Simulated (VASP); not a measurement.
# TePtSe3 (P4/mmm) in VASP: notebook

Runs on TePtSe3. Level: PBE. Tasks: single point, relaxation of cell and atoms.

Program: VASP 6.6.1. These are calculated values, not measurements. Logs are shortened: lines on timing, memory, paths and dates and some standing lists are left out, and cuts for length are marked.

## 1. The cell of the first run

Symmetry: P4/mmm, No. 123, tetragonal system. Conventional cell: a = 3.815 Å, b = 3.815 Å, c = 9.610 Å, α = 90.00°, β = 90.00°, γ = 90.00°. Te (site symmetry 4/mmm) has 4 Se at 2.70 Å within 3.6 Å. Pt (site symmetry 4/mmm) has 8 Se at 2.93 Å and 4 Pt at 3.82 Å within 3.9 Å. Se (site symmetry 4/mmm) has 4 Te at 2.70 Å and 6 Se at 3.66 to 3.82 Å within 3.9 Å. Se (site symmetry 4mm) has 1 Se at 2.30 Å and 4 Pt at 2.93 Å within 3.0 Å.

The cell was generated, and may not be a known phase.

## 2. Single point, PBE

Contents of INCAR:

```
SYSTEM = TePtSe3
PREC     = Accurate       ! precision mode
ENCUT    = 520            ! plane-wave cutoff, eV
EDIFF    = 1E-6           ! SCF threshold, eV
ISMEAR   = 0              ! smearing method
SIGMA    = 0.1            ! smearing width, eV
LREAL    = .False.        ! projectors in reciprocal space
LASPH    = .True.         ! aspherical terms in the spheres
NELM     = 100            ! most SCF steps
ALGO     = Fast           ! electronic algorithm
ISIF     = 2              ! what is computed and relaxed
LWAVE    = .False.        ! write WAVECAR
LCHARG   = .False.        ! write CHGCAR
GGA      = PE             ! functional
NBANDS   = 25             ! bands
```

Contents of KPOINTS:

```
Automatic mesh
0
Gamma
  10 10 4
  0 0 0
```

Contents of POSCAR:

```
TePtSe3
1.0
    3.8151178863      0.0000000000      0.0000000000
    0.0000000000      3.8151178863      0.0000000000
    0.0000000000      0.0000000000      9.6100763190
Te Pt Se
1 1 3
Direct
    0.0000000000      0.0000000000      0.5000000000
    0.0000000000      0.0000000000      0.0000000000
    0.5000000000      0.5000000000      0.5000000000
    0.5000000000      0.5000000000      0.8805030002
    0.5000000000      0.5000000000      0.1194969998
```

Potentials or basis: VASP PAW PBE potentials, release 64 (Te, Pt, Se).

Command:

```
$ cat potpaw_PBE.64/Te/POTCAR potpaw_PBE.64/Pt/POTCAR potpaw_PBE.64/Se/POTCAR > POTCAR
$ mpirun -np 1 vasp_std > vasp.out
```

OUTCAR:

```text
SYSTEM = TePtSe3
   PREC = Accurate
   ENCUT = 520
   EDIFF = 1E-6
   ISMEAR = 0
   LREAL = .False.
   LASPH = .True.
   NELM = 100
   ISIF = 2
   GGA = PE

 ion  position               nearest neighbor table
   1  0.000  0.000  0.500-   3 2.70   3 2.70   3 2.70   3 2.70
   2  0.000  0.000  0.000-   4 2.93   5 2.93   4 2.93   5 2.93   4 2.93   5 2.93   4 2.93   5 2.93

   3  0.500  0.500  0.500-   1 2.70   1 2.70   1 2.70   1 2.70
   4  0.500  0.500  0.881-   5 2.30   2 2.93   2 2.93   2 2.93   2 2.93
   5  0.500  0.500  0.119-   4 2.30   2 2.93   2 2.93   2 2.93   2 2.93

  LATTYP: Found a simple tetragonal cell.
 ALAT       =     3.8151178863
 C/A-ratio  =     2.5189460995

  Lattice vectors:

 A1 = (   3.8151178863,   0.0000000000,   0.0000000000)
 A2 = (   0.0000000000,   3.8151178863,   0.0000000000)
 A3 = (   0.0000000000,   0.0000000000,   9.6100763190)

Analysis of symmetry for initial positions (statically):
=====================================================================
 Subroutine PRICEL returns:
 Original cell was already a primitive cell.

 Routine SETGRP: Setting up the symmetry group for a
 simple tetragonal supercell.

 Subroutine GETGRP returns: Found 16 space group operations
 (whereof 16 operations were pure point group operations)
 out of a pool of 16 trial point group operations.

The static configuration has the point symmetry D_4h.

Analysis of symmetry for dynamics (positions and initial velocities):
=====================================================================
 Subroutine PRICEL returns:
 Original cell was already a primitive cell.

 Routine SETGRP: Setting up the symmetry group for a
 simple tetragonal supercell.

 Subroutine GETGRP returns: Found 16 space group operations
 (whereof 16 operations were pure point group operations)
 out of a pool of 16 trial point group operations.

The dynamic configuration has the point symmetry D_4h.

 Subroutine INISYM returns: Found 16 space group operations
 (whereof 16 operations are pure point group operations),
 and found     1 'primitive' translations

----------------------------------------------------------------------------------------

                                     Primitive cell

  volume of cell :     139.8759

  direct lattice vectors                    reciprocal lattice vectors
     3.815117886  0.000000000  0.000000000     0.262115098  0.000000000  0.000000000
     0.000000000  3.815117886  0.000000000     0.000000000  0.262115098  0.000000000
     0.000000000  0.000000000  9.610076319     0.000000000  0.000000000  0.104057446

[... 93 lines left out ...]
   IBRION =     -1    ionic relax: 0-MD 1-quasi-New 2-CG
   NFREE  =      0    steps in history (QN), initial steepest desc. (CG)
   ISIF   =      2    stress and relaxation
   ISYM   =      2    0-nonsym 1-usesym 2-fastsym
   POTIM  = 0.5000    time-step for ionic-motion
   TEBEG  =    0.0;   TEEND  =   0.0 temperature during run
   PSTRESS=    0.0 pullay stress
   NELECT =      34.0000    total number of electrons
   NUPDOWN=      -1.0000    fix difference up-down
   EMIN   =  10.00;   EMAX   =-10.00  energy-range for DOS
   EFERMI =   0.00;   METHOD = LEGACY
   ISMEAR =     0;   SIGMA  =   0.10  broadening in eV -4-tet -1-fermi 0-gaus
   EFERMI_NEDOS =   21; number of points for ismear=-14 and -15
   IALGO  =     68    algorithm
   IMIX   =      4    mixing-type and parameters
     AMIX     =   0.40;   BMIX     =  1.00
     AMIX_MAG =   1.60;   BMIX_MAG =  1.00
  volume/ion in A,a.u.               =      27.98       188.79
  Fermi-wavevector in a.u.,A,eV,Ry     =   1.021693  1.930719 14.202518  1.043856
  Thomas-Fermi vector in A             =   2.155331
   LORBIT       =      0    0 simple, 1 ext, 2 COOP (PROOUT), +10 PAW based schemes
   GGA     = PE    functional components
   LHFCALC =     F    Hartree Fock is set to
   AEXX    =    0.0000 exact exchange contribution
   IVDW    =     0    specifies the selected vdW correction
   LEPSILON=     F    determine dielectric tensor
   LRPA    =     F    only Hartree local field effects (RPA)
 non-spin polarized calculation
 RMM-DIIS sequential band-by-band and
 Gauss-broadening in eV      SIGMA  =   0.10
  energy-cutoff  :      520.00
  volume of cell :      139.88
 maximum number of plane-waves:      3804
   NGX = 15   NGY = 15   NGZ = 35

 number of electron      34.0000002 magnetization

 Free energy of the ion-electron system (eV)
  ---------------------------------------------------
  ext. energy  EPLUGINS =         0.00000000
  ---------------------------------------------------
  free energy    TOTEN  =       -17.61498905 eV

  energy without entropy =      -17.59640845  energy(sigma->0) =      -17.60569875

 E-fermi :   4.1229     XC(G=0):  -9.0920

 val. band max:        4.1140358324   @ k =   0.4000   0.1000   0.0000
 cond. band min:       4.1234201011   @ k =   0.1000   0.1000   0.5000
 fundamental gap:      0.0093842687
 Fermi energy:         4.1228524198

 k-point     1 :       0.0000    0.0000    0.0000
  band No.  band energies     occupation
      1     -11.6194      2.00000
      2     -11.4018      2.00000
      3      -8.1056      2.00000
      4      -4.1535      2.00000
      5      -1.2469      2.00000
      6      -0.6455      2.00000
[... 661 lines left out ...]
     24       9.2929      0.00000
     25      10.4545      0.00000

 [... further k-points ...]

------------------------ aborting loop because EDIFF is reached ----------------------------------------

  FORCE on cell =-STRESS in cart. coord.  units (eV):
  Direction    XX          YY          ZZ          XY          YZ          ZX
  --------------------------------------------------------------------------------------
  -------------------------------------------------------------------------------------
  Total       -0.0172801     -0.0172801      0.0698944      0.0000000      0.0000000      0.0000000
  in kB       -0.1979307     -0.1979307      0.8005898      0.0000000      0.0000000      0.0000000
  external PRESSURE =       0.1349095 kB  Pullay stress =       0.0000000 kB

 VOLUME and BASIS-vectors are now :
 -----------------------------------------------------------------------------
  energy-cutoff  :      520.00
  volume of cell :      139.88
      direct lattice vectors                 reciprocal lattice vectors
     3.815117886  0.000000000  0.000000000     0.262115098  0.000000000  0.000000000
     0.000000000  3.815117886  0.000000000     0.000000000  0.262115098  0.000000000
     0.000000000  0.000000000  9.610076319     0.000000000  0.000000000  0.104057446

 POSITION                                       TOTAL-FORCE (eV/Angst)
 -----------------------------------------------------------------------------------
      0.00000      0.00000      4.80504         0.000000      0.000000      0.000000
      0.00000      0.00000      0.00000         0.000000      0.000000      0.000000
      1.90756      1.90756      4.80504         0.000000      0.000000      0.000000
      1.90756      1.90756      8.46170         0.000000     -0.000000     -0.021052
      1.90756      1.90756      1.14838         0.000000      0.000000      0.021052
 -----------------------------------------------------------------------------------
    total drift:                                0.000000      0.000000     -0.000000

  FREE ENERGIE OF THE ION-ELECTRON SYSTEM (eV)
  ---------------------------------------------------
  free  energy   TOTEN  =       -17.6149890539 eV

  energy  without entropy=      -17.5964084478  energy(sigma->0) =      -17.60569875
```

OSZICAR:

```text
N       E                     dE             d eps       ncg     rms          rms(c)
DAV:   1     0.182337269893E+03    0.18234E+03   -0.13885E+04  3150   0.114E+03
DAV:   2    -0.523809002788E+01   -0.18758E+03   -0.17680E+03  3923   0.205E+02
DAV:   3    -0.176078294586E+02   -0.12370E+02   -0.12125E+02  3989   0.543E+01
DAV:   4    -0.178021989271E+02   -0.19437E+00   -0.19402E+00  3767   0.759E+00
DAV:   5    -0.178058220933E+02   -0.36232E-02   -0.36218E-02  3961   0.102E+00    0.124E+01
RMM:   6    -0.176929538403E+02    0.11287E+00   -0.63385E-01  3251   0.356E+00    0.777E+00
RMM:   7    -0.177490663012E+02   -0.56112E-01   -0.51737E-01  3252   0.297E+00    0.372E+00
RMM:   8    -0.176170156409E+02    0.13205E+00   -0.26711E-01  3283   0.247E+00    0.433E-01
RMM:   9    -0.176154655244E+02    0.15501E-02   -0.17586E-02  3434   0.555E-01    0.224E-01
RMM:  10    -0.176149550024E+02    0.51052E-03   -0.20051E-03  3620   0.204E-01    0.163E-01
RMM:  11    -0.176150119245E+02   -0.56922E-04   -0.98263E-04  3469   0.167E-01    0.682E-02
RMM:  12    -0.176149860219E+02    0.25903E-04   -0.16272E-04  3705   0.646E-02    0.223E-02
RMM:  13    -0.176149896732E+02   -0.36513E-05   -0.75978E-05  3534   0.376E-02    0.102E-02
RMM:  14    -0.176149885325E+02    0.11407E-05   -0.12358E-05  3408   0.160E-02    0.422E-03
RMM:  15    -0.176149890539E+02   -0.52136E-06   -0.36169E-06  2569   0.791E-03
   1 F= -.17614989E+02 E0= -.17605699E+02  d E =-.185806E-01
```

Wall time 5 min (1 thread of Oxide Virtual Turin-like, shared host); peak memory 0.35 GiB.

What came out:

```
Free energy            : -17.6150 eV
Pressure               : 0.0 GPa
Largest force          : 0.021 eV/Å
Band gap on the k mesh : zero (bands 17 and 18 overlap by 1.64 eV)
```

Forces in eV/Å, atoms in the order of the input:
```
Te   0.000  0.000  0.000
Pt   0.000  0.000  0.000
Se   0.000  0.000  0.000
Se   0.000  0.000 -0.021
Se   0.000  0.000  0.021
```

Stress tensor (GPa, compression positive):
```
-0.02  0.00  0.00
 0.00 -0.02  0.00
 0.00  0.00  0.08
```

Caveat: spin-orbit coupling is left out, which moves the levels of the heavy elements; this functional lacks dispersion, which binds layers or chains, so the pressure and a relaxed spacing across them are unreliable.

## 3. Single point, PBE, collinear spin

This run uses another cell than the first one, of 27.78 Å³/atom.

Contents of INCAR:

```
ALGO = Fast ; EDIFF = 1E-7
ENCUT = 520 ; GGA = PE
ISIF = 2 ; ISMEAR = 0
ISPIN = 2 ; LASPH = True
LCHARG = False ; LMAXMIX = 4
LORBIT = 11 ; LREAL = False
LWAVE = False ; MAGMOM = 0 1 0 0 0
NBANDS = 29 ; NELM = 150
PREC = Accurate ; SIGMA = 0.1
```

Contents of KPOINTS:

```
k-points
0
Gamma
  4 4 2
```

Contents of POSCAR:

```
TePtSe3
1.0
    3.8127275626      0.0000000000      0.0000000000
    0.0000000000      3.8127275626      0.0000000000
    0.0000000000      0.0000000000      9.5545943417
Te Pt Se
1 1 3
Direct
    0.0000000000      0.0000000000      0.5000000000
    0.0000000000      0.0000000000      0.0000000000
    0.5000000000      0.5000000000      0.5000000000
    0.5000000000      0.5000000000      0.8807153070
    0.5000000000      0.5000000000      0.1192846930
```

Potentials or basis: VASP PAW PBE potentials, release 64 (Te, Pt, Se).

Command:

```
$ cat potpaw_PBE.64/Te/POTCAR potpaw_PBE.64/Pt/POTCAR potpaw_PBE.64/Se/POTCAR > POTCAR
$ mpirun -np 1 vasp_std > vasp.out
```

Wall time 3 min (1 thread of Oxide Virtual Turin-like, shared host); peak memory 0.27 GiB.

It converged, with:

```
Free energy                                           : -17.7595 eV
Pressure                                              : 0.0 GPa
Band gap on the k mesh                                : zero (filled and empty bands overlap)
Net moment                                            : 0.00 μB per cell
Valence electrons inside the program's atomic spheres : Te 3.33; Pt 8.88; Se 3.81, 3.68 (each value once)
```

Stress tensor (GPa, compression positive):
```
-0.09  0.00  0.00
 0.00 -0.09  0.00
 0.00  0.00  0.23
```

Levels at points of the mesh, in eV from the Fermi level:
Spin up:
| k point | band 15 | band 16 | band 17 | band 18 | band 19 | band 20 |
| --- | --- | --- | --- | --- | --- | --- |
| (0.00, 0.00, 0.00) | -1.33 | -0.50 | 1.00 | 1.05 | 1.05 | 2.13 |
| (0.50, 0.00, 0.00) | -1.36 | -1.33 | -1.06 | -0.85 | -0.08 | 0.93 |
| (0.50, 0.50, 0.00) | -1.14 | -0.99 | -0.55 | 0.76 | 0.76 | 2.82 |
| (0.00, 0.00, 0.50) | -1.34 | -0.50 | 1.06 | 1.06 | 1.12 | 1.17 |
| (0.50, 0.00, 0.50) | -1.36 | -1.32 | -1.07 | -0.85 | -0.07 | 0.92 |
| (0.50, 0.50, 0.50) | -1.11 | -0.94 | -0.42 | 0.82 | 0.82 | 2.25 |
Spin down:
| k point | band 14 | band 15 | band 16 | band 17 | band 18 | band 19 | band 20 | band 21 |
| --- | --- | --- | --- | --- | --- | --- | --- | --- |
| (0.00, 0.00, 0.00) | -2.00 | -1.33 | -0.50 | 1.00 | 1.05 | 1.05 | 2.13 | 2.90 |
| (0.50, 0.00, 0.00) | -1.65 | -1.36 | -1.33 | -1.06 | -0.85 | -0.08 | 0.93 | 2.76 |
| (0.50, 0.50, 0.00) | -1.20 | -1.14 | -0.99 | -0.55 | 0.76 | 0.76 | 2.82 | 4.47 |
| (0.00, 0.00, 0.50) | -2.00 | -1.34 | -0.50 | 1.06 | 1.06 | 1.12 | 1.17 | 2.89 |
| (0.50, 0.00, 0.50) | -1.61 | -1.36 | -1.32 | -1.07 | -0.85 | -0.07 | 0.92 | 2.04 |
| (0.50, 0.50, 0.50) | -1.20 | -1.11 | -0.94 | -0.42 | 0.82 | 0.82 | 2.25 | 3.90 |

Caveat: the k points lie up to 0.41 Å⁻¹ apart, too coarse for converged energies and pressures of a metal; spin-orbit coupling is left out, which moves the levels of the heavy elements; this functional lacks dispersion, which binds layers or chains, so the pressure and a relaxed spacing across them are unreliable.

## 4. Relaxation of cell and atoms, PBE

This run uses another cell than the first one, of 27.78 Å³/atom.

Contents of INCAR:

```
SYSTEM = TePtSe3
  PREC = Accurate
  ENCUT = 600
  EDIFF = 1E-6
  ISMEAR = 0
  SIGMA = 0.1
  LREAL = .FALSE.
  LASPH = .TRUE.
  NELM = 80
  ALGO = Fast
  ISIF = 3
  LWAVE = .FALSE.
  LCHARG = .FALSE.
  GGA = PE
  IBRION = 2
  NSW = 100
  EDIFFG = -0.01
```

Contents of KPOINTS:

```
Automatic mesh
0
G
  10 10 4
  0 0 0
```

POSCAR is that of step 3.

Command:

```
$ cat potpaw_PBE.64/Te/POTCAR potpaw_PBE.64/Pt/POTCAR potpaw_PBE.64/Se/POTCAR > POTCAR
$ mpirun -np 1 vasp_std > vasp.out
```

Run time: 13 min. Hardware: 1 thread of Oxide Virtual Turin-like, shared host; peak memory 0.41 GiB.

Results (log left out):

* Free energy: -17.6150 eV
* Relaxed volume: 27.90 Å³/atom
* Relaxed cell: a = 3.814 Å, b = 3.814 Å, c = 9.589 Å, α = 90.00°, β = 90.00°, γ = 90.00°
* Space group after relaxing (to 0.1 Å): P4/mmm (No. 123)
* Energy gained by relaxing: 0.6 meV/atom
* Ionic steps: 4
* Pressure after relaxing: 0.0 GPa
* Largest force after relaxing: 0.009 eV/Å
* Band gap on the k mesh: zero (bands 17 and 18 overlap by 1.64 eV)

Forces in eV/Å, atoms in the order of the input:
```
Te   0.000  0.000  0.000
Pt   0.000  0.000  0.000
Se   0.000  0.000  0.000
Se   0.000  0.000  0.009
Se   0.000  0.000 -0.009
```

Step by step:
```tsv
step	energy change (eV)	largest force (eV/Å)	pressure (GPa)	volume (Å³)
1	0.0000	0.2542	0.41	138.89
2	0.0002	0.2482	-0.46	140.33
3	-0.0027	0.0023	-0.03	139.59
4	-0.0028	0.0089	0.04	139.50
```

Final structure:
```
CELL_PARAMETERS angstrom
3.81412 0.00000 0.00000
0.00000 3.81412 0.00000
0.00000 0.00000 9.58908
ATOMIC_POSITIONS crystal
Te 0.00000 0.00000 0.50000
Pt 0.00000 0.00000 0.00000
Se 0.50000 0.50000 0.50000
Se 0.50000 0.50000 0.88009
Se 0.50000 0.50000 0.11991
```

Levels at points of the mesh, in eV from the Fermi level:
```
           k point  band 15  band 16  band 17  band 18  band 19  band 20
(0.00, 0.00, 0.00)    -1.55    -0.68     0.85     0.85     1.01     1.90
(0.50, 0.00, 0.00)    -1.61    -1.23    -0.98    -0.78    -0.26     0.71
(0.50, 0.50, 0.00)    -1.22    -1.11    -0.76     0.55     0.55     2.57
(0.00, 0.00, 0.50)    -1.55    -0.67     0.86     0.86     0.93     1.19
(0.50, 0.00, 0.50)    -1.61    -1.23    -0.98    -0.78    -0.25     0.70
(0.50, 0.50, 0.50)    -1.16    -1.15    -0.57     0.60     0.60     2.02
```

Caveat: spin-orbit coupling is left out, which moves the levels of the heavy elements; this functional lacks dispersion, which binds layers or chains, so the pressure and a relaxed spacing across them are unreliable.

## 5. Summary

```csv
task,spin,cell,k mesh,cutoff (eV),gap on the mesh (eV),pressure (GPa),largest force (eV/Å)
single point,off,"a = 3.815, b = 3.815, c = 9.610 Å, 5 atoms, atomic positions A",10 × 10 × 4,520,none,0.0,0.02
single point,collinear,"a = 3.813, b = 3.813, c = 9.555 Å, 5 atoms, atomic positions B",4 × 4 × 2,520,none,0.0,-
relaxation of cell and atoms,off,"relaxed from a = 3.813, b = 3.813, c = 9.555 Å, 5 atoms, atomic positions B",10 × 10 × 4,600,none,0.0,0.01
```

Alike in all rows: level PBE; potentials or basis VASP PAW PBE potentials, release 64 (Te, Pt, Se); smearing gaussian 0.1 eV.

Caveats: some runs use coarse meshes; spin-orbit coupling is left out, which moves the levels of the heavy elements; this functional lacks dispersion, which binds layers or chains, so the pressure and a relaxed spacing across them are unreliable.

Absolute energies hang on the potentials; compare differences alone.

The gap in the log of VASP goes by the Fermi energy; the results here count the filled bands.